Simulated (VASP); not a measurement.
Wanted: the native input for a VASP 6.6.1 run.

```yaml
Task: relaxation of cell and atoms
Functional: PBE
Dispersion: D4
Potentials_or_basis: VASP PAW PBE potentials, release 64 (B, N)
Cutoff: 600 eV
k_mesh: 12 × 12 × 4
Occupations: gaussian, width 0.01 eV
Spin: no spin polarisation
Dipole_correction: no
Further_INCAR_settings: ALGO = Normal; EDIFF = 1e-07; IBRION = 2; EDIFFG = -0.002; NSW = 80; ISIF = 3
```

The structure of BN lies in POSCAR:

```
BN
1.0
    2.4982400000      0.0000000000      0.0000000000
   -1.2491200000      2.1635393048      0.0000000000
    0.0000000000      0.0000000000      6.6357000000
B N
2 2
Direct
    0.3333333333      0.6666666667      0.2500000000
    0.6666666667      0.3333333333      0.7500000000
    0.3333333333      0.6666666667      0.7500000000
    0.6666666667      0.3333333333      0.2500000000
```

One way to write it, as run:

INCAR

```
SYSTEM = BN
PREC = Accurate
ENCUT = 600
EDIFF = 1E-7
ISMEAR = 0
SIGMA = 0.01
LREAL = .False.
LASPH = .True.
NELM = 120
ALGO = Normal
ISIF = 3
LWAVE = .False.
LCHARG = .False.
GGA = PE
IVDW = 13
IBRION = 2
NSW = 80
EDIFFG = -0.002
GGA_COMPAT = .False.
NELMIN = 4
```

KPOINTS

```
regular mesh
0
Gamma
  12 12 4
  0 0 0
```

Potentials or basis: VASP PAW PBE potentials, release 64 (B, N).

The run is started by

```console
$ cat potpaw_PBE.64/B/POTCAR potpaw_PBE.64/N/POTCAR > POTCAR
$ mpirun -np 1 vasp_std > vasp.out
```

It gave:

The relaxed volume is 8.84 Å³/atom. The relaxed cell is a = 2.507 Å, b = 2.507 Å, c = 6.500 Å, α = 90.00°, β = 90.00°, γ = 120.00°. The space group after relaxing (to 0.1 Å) is P6_3/mmc (No. 194), the energy gained by relaxing is 1.1 meV/atom and the ionic steps are 12. The pressure after relaxing is 0.0 GPa and the band gap on the k mesh is 4.22 eV (least direct gap 4.62 eV). The dispersion energy per atom is -0.164 eV.

Run time: 3.9 min on 1 thread of Intel(R) Xeon(R) Processor (Emerald Rapids) (shared host), peak memory 0.17 GiB.
